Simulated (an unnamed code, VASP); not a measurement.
## MnO: VASP beside the unnamed code

```
Mn O
1.0
     1.57461    0.90910    2.53047
    -1.57461    0.90910    2.53047
     0.00000   -1.81820    2.53047
Mn O
1 1
Direct
  0.00000 0.00000 0.00000
  0.50000 0.50000 0.50000
```

Alike in both runs: task single point; functional PBE; k mesh 12 × 12 × 12; occupations gaussian, width 0.05 eV; collinear spin; Hubbard terms Mn d U = 3.9 eV.

|  | VASP | unnamed code |
| --- | --- | --- |
| version | VASP 6.6.1 | unnamed code |
| potentials or method | VASP PAW PBE potentials, release 64 (Mn_sv, O) | scalar-relativistic, plane waves, PAW |
| plane-wave cutoff (eV) | 700 | 420 |
| valence electrons in the cell | 21 | 21 |

VASP gave:

- gap on the k mesh at the Fermi level (eV): 0.17
- least direct gap on the mesh (eV): 2.74
- pressure (GPa): 8.2
- traceless stress, the component that is largest in VASP (GPa): 1.64
- net moment per atom (μB): 2.50
- size of the moment on the site where the two differ most (μB): 4.50

What did the unnamed code give for the same quantities?

gap on the k mesh at the Fermi level (eV): 0.13; least direct gap on the mesh (eV): 2.60; pressure (GPa): 11.3; traceless stress, the component that is largest in VASP (GPa): 1.58; net moment per atom (μB): 2.50; size of the moment on the site where the two differ most (μB): 4.27.

Site moments also hang on the region over which each program counts them. The programs project onto different local orbitals, so the same U acts differently, and such runs can settle in different states. The unnamed code's warnings: stability check not made.

Time and hardware:

|  | VASP | unnamed code |
| --- | --- | --- |
| wall time | not given | 3.5 s |
| run on | 1 core | 2 threads |
| processor | Intel Xeon Platinum 8259CL (Skylake/Cascade Lake) | Intel Xeon 6975P-C (Granite Rapids) |
| launch command | `mpirun -np 1 vasp_std > vasp.out` | `dft run input.yaml --threads 2 --pin off --max-ram 5120MiB --backend cpu --events-out ev --progress --plain --runs-dir out` |

Each time is that of a single run on a host shared with other jobs, which can slow it. A time includes anything else that the run computed. The unnamed code was a development build. These times show the scale of the cost.
